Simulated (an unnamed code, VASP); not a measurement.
# B in VASP and in the unnamed code

```
B
1.0
     2.75321    0.00000    0.00000
    -1.37660    2.38435    0.00000
     0.00000    0.00000    2.71156
B
3
Direct
  0.00000 0.00000 0.00000
  0.33333 0.66667 0.50000
  0.66667 0.33333 0.50000
```

Alike in both runs: task single point; functional LDA; k mesh 14 × 14 × 13; occupations fermi-dirac, width 0.1 eV; no spin polarisation.

|  | VASP | unnamed code |
| --- | --- | --- |
| version | VASP 6.6.1 | unnamed code |
| potentials or method | VASP PAW LDA potentials, release 64 (B), cutoff 520 eV | plane waves (420 eV) with PAW, scalar-relativistic |
| valence electrons in the cell | 9 | 9 |

```tsv
	VASP	unnamed code	unnamed code less VASP
pressure (GPa)	24.2	23.8	-0.43
traceless stress, the component that is largest in VASP (GPa)	-8.64	-8.52	+0.117
```

LDA's correlation is that of Perdew and Zunger in VASP and of Perdew and Wang (1992) in the unnamed code.
